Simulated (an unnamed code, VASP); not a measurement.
One calculation of WS, two programs

```
W S
1.0
     0.00000    2.53564    2.53564
     2.53564    0.00000    2.53564
     2.53564    2.53564    0.00000
W S
1 1
Direct
  0.00000 0.00000 0.00000
  0.25000 0.25000 0.25000
```

Alike in both runs: task relaxation of cell and atoms; functional PBE; k mesh 6 × 6 × 6; occupations gaussian, width 0.1 eV; collinear spin; Hubbard terms W d U = 6.2 eV.

```csv
,VASP,unnamed code
version,VASP 6.6.1,unnamed code
potentials or method,"VASP PAW PBE potentials, release 64 (W_sv, S), cutoff 600 eV","scalar-relativistic, plane waves, PAW"
valence electrons in the cell,20,20
```

VASP gave:

```
gap on the k mesh at the Fermi level, each at its own relaxed structure (eV) : none
net moment per atom (μB)                                                     : 0.72
size of the moment on the site where the two differ most (μB)                : 1.33
relaxed volume (Å³/atom)                                                     : 20.86
relaxed cell length with the largest relative difference (Å)                 : 3.893
```

Task: What did the unnamed code give for the same quantities?

Result: gap on the k mesh at the Fermi level, each at its own relaxed structure (eV): none; net moment per atom (μB): 2.00; size of the moment on the site where the two differ most (μB): 2.72; relaxed volume (Å³/atom): 26.17; relaxed cell length with the largest relative difference (Å): 4.199.

The net moments are unlike, so the other rows may belong to different states. Site moments also hang on the region over which each program counts them. The programs project onto different local orbitals, so the same U acts differently, and such runs can settle in different states. A gap of «none» marks a metal or a gap that the smearing closes. The unnamed code's warnings: filled band counts differ across k points.

Neither program's run includes spin-orbit coupling. Noted on VASP's run: the volume moved by over 15 %.

Time and hardware:

|  | VASP | unnamed code |
| --- | --- | --- |
| wall time | not given | 29 s |
| run on | 1 core | 1 thread |
| processor | Intel Xeon 8259CL | Arm Neoverse V2 |
| launch command | `mpirun -np 1 vasp_std > vasp.out` | `dft run input.yaml --threads 1 --pin off --max-ram 2560MiB --backend cpu --events-out ev --progress --plain --runs-dir out` |

Each run was timed once on a shared host, so it is rough. The unnamed code's time covers its whole relaxation, of 8 steps. The unnamed code was a development build.
